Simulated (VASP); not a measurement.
# Si2Mo in VASP: single point with PBEsol

Aim: the single point of Si2Mo with PBEsol.

All numbers are computed with VASP 6.6.1; they aren't measurements. Logs are shortened: lines on timing, memory, paths and dates and some standing lists are left out, and cuts for length are marked.

### 1 The cell of the first run

The cell holds a slab with vacuum, 9 atoms: a = 3.190 Å, b = 4.515 Å, c = 24.887 Å, α = 90.00°, β = 90.00°, γ = 110.69°.

### 2 Single point, PBEsol

Input file INCAR:

```
PREC = Accurate ; ENCUT = 520
EDIFF = 1E-6 ; ISMEAR = 0
SIGMA = 0.1 ; LREAL = F
LASPH = T ; NELM = 100
ALGO = Normal ; ISIF = 2
LWAVE = F ; LCHARG = F
LDIPOL = T ; IDIPOL = 3
DIPOL = 0.5 0.5 0.499 ; GGA = PS
NBANDS = 43 ; ISYM = 0
```

Input file KPOINTS:

```
regular mesh
0
Gamma
  10 7 1
```

Input file POSCAR:

```
Si2Mo
1.0
    3.1900701610      0.0000000000      0.0000000000
   -1.5950350805      4.2234640790      0.0000000000
    0.0000000000      0.0000000000     24.8870703382
Si Mo
6 3
Direct
    0.4298983555      0.8597967110      0.3415428126
    0.8553563810      0.7107127621      0.4210787518
    0.5725257238      0.1450514475      0.4602320304
    0.9983956557      0.9967586883      0.5404322205
    0.7135468460      0.4269292930      0.5799683346
    0.1319138970      0.2624964861      0.6522530456
    0.1426273682      0.2852547365      0.3813107822
    0.2844988472      0.5690762665      0.4998490805
    0.4216757580      0.8438466332      0.6160616858
```

Potentials or basis: VASP PAW PBE potentials, release 64 (Si, Mo_sv).

Started as:

```
$ cat potpaw_PBE.64/Si/POTCAR potpaw_PBE.64/Mo_sv/POTCAR > POTCAR
$ mpirun -np 1 vasp_std > vasp.out
```

OUTCAR:

```text
PREC = Accurate
   ENCUT = 520
   EDIFF = 1E-6
   ISMEAR = 0
   LREAL = F
   LASPH = T
   NELM = 100
   ISIF = 2
   GGA = PS
   ISYM = 0

 ion  position               nearest neighbor table
   1  0.430  0.860  0.342-   7 2.60   7 2.60   2 2.62   2 2.62   7 2.62
   2  0.855  0.711  0.421-   3 2.58   8 2.60   8 2.60   7 2.60   7 2.60   1 2.62   1 2.62   3 2.62
                             3 2.62   7 2.62
   3  0.573  0.145  0.460-   2 2.58   8 2.59   8 2.59   7 2.60   7 2.60   2 2.62   2 2.62   8 2.62
                             4 2.63   4 2.63
   4  0.998  0.997  0.540-   9 2.55   9 2.55   5 2.60   5 2.61   5 2.61   8 2.61   8 2.61   8 2.62
                             3 2.63   3 2.63   6 3.00
   5  0.714  0.427  0.580-   6 2.50   6 2.50   9 2.54   9 2.54   4 2.60   4 2.61   4 2.61   9 2.62
                             8 2.62   8 2.62
   6  0.132  0.262  0.652-   5 2.50   5 2.50   9 2.54   9 2.55   9 2.62   4 3.00
   7  0.143  0.285  0.381-   1 2.60   1 2.60   2 2.60   2 2.60   3 2.60   3 2.60   2 2.62   1 2.62
                             8 3.18
   8  0.284  0.569  0.500-   3 2.59   3 2.59   2 2.60   2 2.60   4 2.61   4 2.61   4 2.62   5 2.62
                             5 2.62   3 2.62   9 3.12   7 3.18
   9  0.422  0.844  0.616-   5 2.54   5 2.54   6 2.54   6 2.55   4 2.55   4 2.55   6 2.62   5 2.62
                             8 3.12

IMPORTANT INFORMATION: All symmetrisations will be switched off!
NOSYMM: (Re-)initialisation of all symmetry stuff for point group C_1.

----------------------------------------------------------------------------------------

                                     Primitive cell

  volume of cell :     335.3072

  direct lattice vectors                    reciprocal lattice vectors
     3.190070161  0.000000000  0.000000000     0.313472729  0.118386232  0.000000000
    -1.595035080  4.223464079  0.000000000     0.000000000  0.236772465  0.000000000
     0.000000000  0.000000000 24.887070338     0.000000000  0.000000000  0.040181507

  length of vectors
     3.190070161  4.514619113 24.887070338     0.335082754  0.236772465  0.040181507

  position of ions in fractional coordinates (direct lattice)
     0.429898356  0.859796711  0.341542813
     0.855356381  0.710712762  0.421078752
     0.572525724  0.145051448  0.460232030
     0.998395656  0.996758688  0.540432221
     0.713546846  0.426929293  0.579968335
     0.131913897  0.262496486  0.652253046
     0.142627368  0.285254737  0.381310782
     0.284498847  0.569076266  0.499849080
     0.421675758  0.843846633  0.616061686

  ion indices of the primitive-cell ions
   primitive index   ion index
                 1           1
                 2           2
                 3           3
                 4           4
                 5           5
                 6           6
                 7           7
[... 116 lines left out ...]
     AMIX_MAG =   1.60;   BMIX_MAG =  1.00
  volume/ion in A,a.u.               =      37.26       251.42
  Fermi-wavevector in a.u.,A,eV,Ry     =   0.952303  1.799592 12.338868  0.906881
  Thomas-Fermi vector in A             =   2.080853
   LORBIT       =      0    0 simple, 1 ext, 2 COOP (PROOUT), +10 PAW based schemes
   GGA     = PS    functional components
   LHFCALC =     F    Hartree Fock is set to
   AEXX    =    0.0000 exact exchange contribution
   IVDW    =     0    specifies the selected vdW correction
   LEPSILON=     F    determine dielectric tensor
   LRPA    =     F    only Hartree local field effects (RPA)
 non-spin polarized calculation
 Gauss-broadening in eV      SIGMA  =   0.10
  energy-cutoff  :      520.00
  volume of cell :      335.31
 maximum number of plane-waves:      9076
   NGX = 11   NGY = 17   NGZ = 93

 dipolmoment           0.000000      0.000000      0.000007 electrons x Angstroem

 number of electron      66.0000001 magnetization

 dipolmoment           0.000000      0.000000     -0.000072 electrons x Angstroem

 Free energy of the ion-electron system (eV)
  ---------------------------------------------------
  ext. energy  EPLUGINS =         0.00000000
  ---------------------------------------------------
  free energy    TOTEN  =       -70.91693407 eV

  energy without entropy =      -70.89680366  energy(sigma->0) =      -70.90686887

 E-fermi :   1.0210     XC(G=0):  -5.3412

 val. band max:        1.0150858052   @ k =  -0.1000   0.2857   0.0000
 cond. band min:       1.0253317745   @ k =  -0.2000   0.4286   0.0000
 fundamental gap:      0.0102459694
 Fermi energy:         1.0209750002

 k-point     1 :       0.0000    0.0000    0.0000
  band No.  band energies     occupation
      1     -59.2707      2.00000
      2     -59.2064      2.00000
      3     -59.1604      2.00000
      4     -33.5853      2.00000
      5     -33.4504      2.00000
      6     -33.4321      2.00000
[... 1093 lines left out ...]
     42       5.1100      0.00000
     43       5.2704      0.00000

 [... further k-points ...]

------------------------ aborting loop because EDIFF is reached ----------------------------------------

 vacuum level on the upper side and lower side of the slab       (xc-potential included)        -0.135        -0.136

  FORCE on cell =-STRESS in cart. coord.  units (eV):
  Direction    XX          YY          ZZ          XY          YZ          ZX
  --------------------------------------------------------------------------------------
  -------------------------------------------------------------------------------------
  Total       -3.7963918     -1.6631845     -2.4476294      0.0307599     -0.5051547      0.0192447
  in kB      -18.1400631     -7.9470913    -11.6953554      0.1469782     -2.4137495      0.0919559
  external PRESSURE =     -12.5941699 kB  Pullay stress =       0.0000000 kB

 VOLUME and BASIS-vectors are now :
 -----------------------------------------------------------------------------
  energy-cutoff  :      520.00
  volume of cell :      335.31
      direct lattice vectors                 reciprocal lattice vectors
     3.190070161  0.000000000  0.000000000     0.313472729  0.118386232  0.000000000
    -1.595035080  4.223464079  0.000000000     0.000000000  0.236772465  0.000000000
     0.000000000  0.000000000 24.887070338     0.000000000  0.000000000  0.040181507

 POSITION                                       TOTAL-FORCE (eV/Angst)
 -----------------------------------------------------------------------------------
      0.00000      3.63132      8.50000        -0.021016      0.096364      0.871205
      1.59504      3.00167     10.47942        -0.001280     -0.036427     -0.875787
      1.59504      0.61262     11.45383        -0.000478     -0.174791     -0.465691
      1.59509      4.20977     13.44977        -0.000391      0.013144     -0.025369
      1.59530      1.80312     14.43371         0.000231     -0.014524      0.028093
      0.00212      1.10864     16.23267        -0.001176     -0.005475      0.011694
     -0.00000      1.20476      9.48971         0.022591      0.117954      0.434829
     -0.00013      2.40347     12.43978         0.000163     -0.001560      0.005222
     -0.00079      3.56396     15.33197         0.001356      0.005314      0.015805
 -----------------------------------------------------------------------------------
    total drift:                                0.000197      0.000215     -0.000254

  FREE ENERGIE OF THE ION-ELECTRON SYSTEM (eV)
  ---------------------------------------------------
  free  energy   TOTEN  =       -70.9169340710 eV

  energy  without entropy=      -70.8968036638  energy(sigma->0) =      -70.90686887

 vacuum level on the upper side and lower side of the slab         5.964         5.962
```

OSZICAR:

```text
N       E                     dE             d eps       ncg     rms          rms(c)
DAV:   1     0.457779865446E+03    0.45778E+03   -0.35499E+04  4024   0.129E+03
DAV:   2    -0.525622756407E+02   -0.51034E+03   -0.49753E+03  3847   0.318E+02
DAV:   3    -0.744447973778E+02   -0.21883E+02   -0.21006E+02  3861   0.578E+01
[... 20 lines left out ...]
DAV:  24    -0.709169115827E+02   -0.76428E-05   -0.24377E-07  2249   0.124E-03    0.591E-04
DAV:  25    -0.709169257413E+02   -0.14159E-04   -0.74340E-07  2433   0.172E-03    0.538E-04
DAV:  26    -0.709169310484E+02   -0.53071E-05   -0.18075E-07  2282   0.101E-03    0.210E-04
DAV:  27    -0.709169333659E+02   -0.23175E-05   -0.11799E-07  2131   0.591E-04    0.151E-04
DAV:  28    -0.709169340710E+02   -0.70512E-06   -0.38272E-08  2073   0.375E-04
   1 F= -.70916934E+02 E0= -.70906869E+02  d E =-.201304E-01
```

stdout:

```text
POSCAR found type information on POSCAR SiMo
 POSCAR found :  2 types and       9 ions
 scaLAPACK will be used
 -----------------------------------------------------------------------------
|                                                                             |
|                                                                             |
|     You enforced a specific xc type in the INCAR file but a different       |
[... 22 lines left out ...]
 -----------------------------------------------------------------------------

 POSCAR, INCAR and KPOINTS ok, starting setup
 FFT: planning ... GRIDC
 FFT: planning ... GRID_SOFT
 FFT: planning ... GRID
 WAVECAR not read
 entering main loop
```

Wall time 17 min (1 thread of Intel Xeon Platinum 8375C at 2.90GHz (Ice Lake), shared host); peak memory 0.64 GiB.

What came out:

| Property | Result |
| --- | --- |
| Free energy | -70.9169 eV |
| Largest force | 0.877 eV/Å |
| Band gap on the k mesh | zero (bands 33 and 34 overlap by 0.82 eV) |

Forces in eV/Å, atoms in the order of the input:
```
Si  -0.021  0.096  0.871
Si  -0.001 -0.036 -0.876
Si   0.000 -0.175 -0.466
Si   0.000  0.013 -0.025
Si   0.000 -0.015  0.028
Si  -0.001 -0.005  0.012
Mo   0.023  0.118  0.435
Mo   0.000 -0.002  0.005
Mo   0.001  0.005  0.016
```

Caveat: the PAW data sets were made with another functional, which shifts forces and pressure a little.
